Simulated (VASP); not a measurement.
# TiH (P1) in VASP: a series of runs

Runs on TiH. Level: PBEsol. Tasks: single point.

Program: VASP 6.6.1. These are calculated values, not measurements. Logs are shortened: lines on timing, memory, paths and dates and some standing lists are left out, and cuts for length are marked.

### Step 1. The cell of the first run

The typed cell holds 4 atoms: a = 2.943 Å, b = 2.943 Å, c = 4.561 Å, α = 90.00°, β = 90.00°, γ = 90.00°.

### Step 2. Single point, PBEsol

File INCAR:

```
SYSTEM = TiH
PREC     = Accurate       ! precision mode
ENCUT    = 500            ! plane-wave cutoff, eV
EDIFF    = 1E-6           ! SCF threshold, eV
ISMEAR   = 1              ! smearing method
SIGMA    = 0.1            ! smearing width, eV
LREAL    = .False.        ! projectors in reciprocal space
LASPH    = .True.         ! aspherical terms in the spheres
NELM     = 120            ! most SCF steps
ALGO     = Normal         ! electronic algorithm
ISIF     = 2              ! what is computed and relaxed
LWAVE    = .False.        ! write WAVECAR
LCHARG   = .False.        ! write CHGCAR
GGA      = PS             ! functional
NBANDS   = 21             ! bands
GGA_COMPAT= .False.
```

File KPOINTS:

```
Automatic mesh
0
Gamma
  5 5 4
  0 0 0
```

File POSCAR:

```
TiH
1.0
    2.9425693064      0.0000000000      0.0000000000
    0.0000000000      2.9425693064      0.0000000000
    0.0000000000      0.0000000000      4.5605137087
Ti H
2 2
Direct
    0.5308100000      0.0181700000      0.4781000000
    0.9962100000      0.5131300000      0.0159000000
    0.0089300000      0.9767900000      0.2512800000
    0.0058400000      0.9969000000      0.7335500000
```

Potentials or basis: VASP PAW PBE potentials, release 64 (Ti_sv, H).

Started as:

```console
> cat potpaw_PBE.64/Ti_sv/POTCAR potpaw_PBE.64/H/POTCAR > POTCAR
> mpirun -np 1 vasp_std > vasp.out
```

OUTCAR:

```text
SYSTEM = TiH
   PREC = Accurate
   ENCUT = 500
   EDIFF = 1E-6
   ISMEAR = 1
   LREAL = .False.
   LASPH = .True.
   NELM = 120
   ISIF = 2
   GGA = PS

 ion  position               nearest neighbor table
   1  0.531  0.018  0.478-   3 1.75   4 1.82   3 1.86   2 2.91   2 2.92
   2  0.996  0.513  0.016-   3 1.74   1 2.91   1 2.92
   3  0.009  0.977  0.251-   2 1.74   1 1.75   1 1.86
   4  0.006  0.997  0.734-   1 1.82

  LATTYP: Found a simple tetragonal cell.
 ALAT       =     2.9425693064
 C/A-ratio  =     1.5498407119

  Lattice vectors:

 A1 = (   2.9425693064,   0.0000000000,   0.0000000000)
 A2 = (   0.0000000000,   2.9425693064,   0.0000000000)
 A3 = (   0.0000000000,   0.0000000000,   4.5605137087)

Analysis of symmetry for initial positions (statically):
=====================================================================
 Subroutine PRICEL returns:
 Original cell was already a primitive cell.

 Routine SETGRP: Setting up the symmetry group for a
 simple tetragonal supercell.

 Subroutine GETGRP returns: Found  1 space group operations
 (whereof  1 operations were pure point group operations)
 out of a pool of 16 trial point group operations.

The static configuration has the point symmetry C_1 .

Analysis of symmetry for dynamics (positions and initial velocities):
=====================================================================
 Subroutine PRICEL returns:
 Original cell was already a primitive cell.

 Routine SETGRP: Setting up the symmetry group for a
 simple tetragonal supercell.

 Subroutine GETGRP returns: Found  1 space group operations
 (whereof  1 operations were pure point group operations)
 out of a pool of 16 trial point group operations.

The dynamic configuration has the point symmetry C_1 .

 Subroutine INISYM returns: Found  1 space group operations
 (whereof  1 operations are pure point group operations),
 and found     1 'primitive' translations

----------------------------------------------------------------------------------------

                                     Primitive cell

  volume of cell :      39.4882

  direct lattice vectors                    reciprocal lattice vectors
     2.942569306  0.000000000  0.000000000     0.339839064  0.000000000  0.000000000
     0.000000000  2.942569306  0.000000000     0.000000000  0.339839064  0.000000000
     0.000000000  0.000000000  4.560513709     0.000000000  0.000000000  0.219273543

  length of vectors
     2.942569306  2.942569306  4.560513709     0.339839064  0.339839064  0.219273543

  position of ions in fractional coordinates (direct lattice)
     0.530810000  0.018170000  0.478100000
     0.996210000  0.513130000  0.015900000
     0.008930000  0.976790000  0.251280000
     0.005840000  0.996900000  0.733550000

  ion indices of the primitive-cell ions
   primitive index   ion index
                 1           1
                 2           2
                 3           3
                 4           4

----------------------------------------------------------------------------------------

 KPOINTS: Automatic mesh

Automatic generation of k-mesh.
 Grid dimensions read from file:
 generate k-points for:    5    5    4

 Generating k-lattice:

  Cartesian coordinates                     Fractional coordinates (reciprocal lattice)
     0.067967813  0.000000000  0.000000000     0.200000000  0.000000000  0.000000000
     0.000000000  0.067967813  0.000000000     0.000000000  0.200000000  0.000000000
     0.000000000  0.000000000  0.054818386     0.000000000  0.000000000  0.250000000

  Length of vectors
     0.067967813  0.067967813  0.054818386

  Shift w.r.t. Gamma in fractional coordinates (k-lattice)
     0.000000000  0.000000000  0.000000000

 Subroutine IBZKPT returns following result:
 ===========================================

 Found     51 irreducible k-points:

 Following reciprocal coordinates:
            Coordinates               Weight
  0.000000  0.000000  0.000000      1.000000
  0.200000  0.000000  0.000000      2.000000
  0.000000  0.200000  0.000000      2.000000
  0.400000  0.000000  0.000000      2.000000
  0.000000  0.400000  0.000000      2.000000
  0.200000  0.200000  0.000000      2.000000
[... 16 lines left out ...]
  0.200000  0.200000  0.250000      2.000000
 -0.200000  0.200000  0.250000      2.000000
 [... further k-points ...]
   k-points           NKPTS =     51   k-points in BZ     NKDIM =     51   number of bands    NBANDS=     21
   number of dos      NEDOS =    301   number of ions     NIONS =      4
   total plane-waves  NPLWV =  20736
   dimension x,y,z NGX =    24 NGY =   24 NGZ =   36
   dimension x,y,z NGXF=    48 NGYF=   48 NGZF=   72
   ions per type =               2   2
   NGX,Y,Z   is equivalent  to a cutoff of  13.56, 13.56, 13.12 a.u.
   NGXF,Y,Z  is equivalent  to a cutoff of  27.12, 27.12, 26.25 a.u.
 SYSTEM =  TiH
   PREC   = accura    normal or accurate (medium, high low for compatibility)
   ISTART =      0    job   : 0-new  1-cont  2-samecut
   ICHARG =      2    charge: 1-file 2-atom 10-const
   ISPIN  =      1    spin polarized calculation?
   LNONCOLLINEAR =      F non collinear calculations
   LSORBIT =      F    spin-orbit coupling
   LASPH  =      T    aspherical Exc in radial PAW
   ENCUT  =  500.0 eV  36.75 Ry    6.06 a.u.   5.36  5.36  8.31*2*pi/ulx,y,z
   NELM   =    120;   NELMIN=  2; NELMDL= -5     # of ELM steps
   EDIFF  = 0.1E-05   stopping-criterion for ELM
   LREAL  =      F    real-space projection
   EDIFFG = 0.1E-04   stopping-criterion for IOM
   NSW    =      0    number of steps for IOM
   IBRION =     -1    ionic relax: 0-MD 1-quasi-New 2-CG
   NFREE  =      0    steps in history (QN), initial steepest desc. (CG)
   ISIF   =      2    stress and relaxation
   ISYM   =      2    0-nonsym 1-usesym 2-fastsym
   POTIM  = 0.5000    time-step for ionic-motion
   TEBEG  =    0.0;   TEEND  =   0.0 temperature during run
   PSTRESS=    0.0 pullay stress
   NELECT =      26.0000    total number of electrons
   NUPDOWN=      -1.0000    fix difference up-down
   EMIN   =  10.00;   EMAX   =-10.00  energy-range for DOS
   EFERMI =   0.00;   METHOD = LEGACY
   ISMEAR =     1;   SIGMA  =   0.10  broadening in eV -4-tet -1-fermi 0-gaus
   EFERMI_NEDOS =   21; number of points for ismear=-14 and -15
   IALGO  =     38    algorithm
   IMIX   =      4    mixing-type and parameters
     AMIX     =   0.40;   BMIX     =  1.00
     AMIX_MAG =   1.60;   BMIX_MAG =  1.00
  volume/ion in A,a.u.               =       9.87        66.62
  Fermi-wavevector in a.u.,A,eV,Ry     =   1.424219  2.691384 27.598069  2.028401
  Thomas-Fermi vector in A             =   2.544734
   LORBIT       =      0    0 simple, 1 ext, 2 COOP (PROOUT), +10 PAW based schemes
   GGA     = PS    functional components
   LHFCALC =     F    Hartree Fock is set to
   AEXX    =    0.0000 exact exchange contribution
   IVDW    =     0    specifies the selected vdW correction
   LEPSILON=     F    determine dielectric tensor
   LRPA    =     F    only Hartree local field effects (RPA)
 non-spin polarized calculation
 Methfessel and Paxton  Order N= 1 SIGMA  =   0.10
  energy-cutoff  :      500.00
  volume of cell :       39.49
 maximum number of plane-waves:      1025
 NGX is ok and might be reduce to    24
   NGX = 11   NGY = 11   NGZ = 17

 number of electron      26.0000001 magnetization

 Free energy of the ion-electron system (eV)
  ---------------------------------------------------
  ext. energy  EPLUGINS =         0.00000000
  ---------------------------------------------------
  free energy    TOTEN  =       -24.77458716 eV

  energy without entropy =      -24.77419370  energy(sigma->0) =      -24.77445600

 E-fermi :   7.4957     XC(G=0): -11.5995

 val. band max:        7.4933505594   @ k =  -0.2000   0.2000   0.5000
 cond. band min:       7.5011043482   @ k =   0.2000   0.2000   0.5000
 fundamental gap:      0.0077537889
 Fermi energy:         7.4956507750

 k-point     1 :       0.0000    0.0000    0.0000
  band No.  band energies     occupation
      1     -49.2108      2.00000
      2     -49.0946      2.00000
      3     -25.7758      2.00000
      4     -25.4503      2.00000
      5     -25.4094      2.00000
      6     -25.2943      2.00000
[... 13 lines left out ...]
     20      10.6423      0.00000
     21      15.0496      0.00000

 k-point     2 :       0.2000    0.0000    0.0000
  band No.  band energies     occupation
      1     -49.1907      2.00000
      2     -49.0882      2.00000
      3     -25.7259      2.00000
      4     -25.5306      2.00000
      5     -25.4328      2.00000
      6     -25.3920      2.00000
[... 13 lines left out ...]
     20      11.3323      0.00000
     21      14.4529      0.00000

 k-point     3 :       0.0000    0.2000    0.0000
  band No.  band energies     occupation
      1     -49.1894      2.00000
      2     -49.0898      2.00000
      3     -25.7242      2.00000
      4     -25.5735      2.00000
      5     -25.3879      2.00000
      6     -25.3551      2.00000
[... 13 lines left out ...]
     20      11.2969      0.00000
     21      14.3030      0.00000
[... 457 lines left out ...]
 k-point    23 :       0.2000    0.2000    0.2500
  band No.  band energies     occupation
      1     -49.1665      2.00000
      2     -49.0866      2.00000
      3     -25.6831      2.00000
      4     -25.5803      2.00000
      5     -25.4811      2.00000
      6     -25.4177      2.00000
[... 13 lines left out ...]
     20      11.4382      0.00000
     21      14.7531      0.00000

 k-point    24 :      -0.2000    0.2000    0.2500
  band No.  band energies     occupation
      1     -49.1664      2.00000
      2     -49.0867      2.00000
      3     -25.6742      2.00000
      4     -25.5834      2.00000
      5     -25.4966      2.00000
      6     -25.4122      2.00000
[... 13 lines left out ...]
     20      11.4057      0.00000
     21      14.8164      0.00000

 [... further k-points ...]

------------------------ aborting loop because EDIFF is reached ----------------------------------------

  FORCE on cell =-STRESS in cart. coord.  units (eV):
  Direction    XX          YY          ZZ          XY          YZ          ZX
  --------------------------------------------------------------------------------------
  -------------------------------------------------------------------------------------
  Total        0.0300079     -0.7285712     -0.0566349     -0.0306644      0.6362367     -0.0887187
  in kB        1.2175269    -29.5607475     -2.2978794     -1.2441628     25.8144051     -3.5996355
  external PRESSURE =     -10.2137000 kB  Pullay stress =       0.0000000 kB

 VOLUME and BASIS-vectors are now :
 -----------------------------------------------------------------------------
  energy-cutoff  :      500.00
  volume of cell :       39.49
      direct lattice vectors                 reciprocal lattice vectors
     2.942569306  0.000000000  0.000000000     0.339839064  0.000000000  0.000000000
     0.000000000  2.942569306  0.000000000     0.000000000  0.339839064  0.000000000
     0.000000000  0.000000000  4.560513709     0.000000000  0.000000000  0.219273543

 POSITION                                       TOTAL-FORCE (eV/Angst)
 -----------------------------------------------------------------------------------
      1.56195      0.05347      2.18038        -0.970162     -0.139874      0.889302
      2.93142      1.50992      0.07251         0.224297     -0.793190     -1.257490
      0.02628      2.87427      1.14597         0.446950      0.761323     -0.060254
      0.01718      2.93345      3.34536         0.298916      0.171741      0.428443
 -----------------------------------------------------------------------------------
    total drift:                               -0.000105     -0.000074     -0.000216

  FREE ENERGIE OF THE ION-ELECTRON SYSTEM (eV)
  ---------------------------------------------------
  free  energy   TOTEN  =       -24.7745871553 eV

  energy  without entropy=      -24.7741936988  energy(sigma->0) =      -24.77445600
```

It took 48 s on 1 thread of Intel Xeon 8259CL, shared host; peak memory 0.17 GiB.

What came out:

- Free energy: -24.7746 eV
- Pressure: -1.0 GPa
- Largest force: 1.504 eV/Å
- Band gap on the k mesh: zero (bands 13 and 14 overlap by 0.39 eV)

Forces on the atoms (eV/Å):
```
Ti  -0.970 -0.140  0.889
Ti   0.224 -0.793 -1.257
H    0.447  0.761 -0.060
H    0.299  0.172  0.428
```

Stress tensor (GPa, compression positive):
```
 0.12 -0.12 -0.36
-0.12 -2.96  2.58
-0.36  2.58 -0.23
```

Levels at points of the mesh, in eV from the Fermi level:
| k point | band 10 | band 11 | band 12 | band 13 | band 14 | band 15 | band 16 | band 17 |
| --- | --- | --- | --- | --- | --- | --- | --- | --- |
| (0.00, 0.00, 0.00) | -3.89 | -2.75 | -2.34 | 0.04 | 0.57 | 0.59 | 1.68 | 2.36 |
| (0.00, 0.00, 0.50) | -7.01 | -1.64 | -1.11 | -0.43 | 0.60 | 1.22 | 1.32 | 1.95 |

Caveat: the k points lie up to 0.43 Å⁻¹ apart; the PAW data sets were made with another functional, which shifts forces and pressure a little.

(Continued in part 2 of 2.)
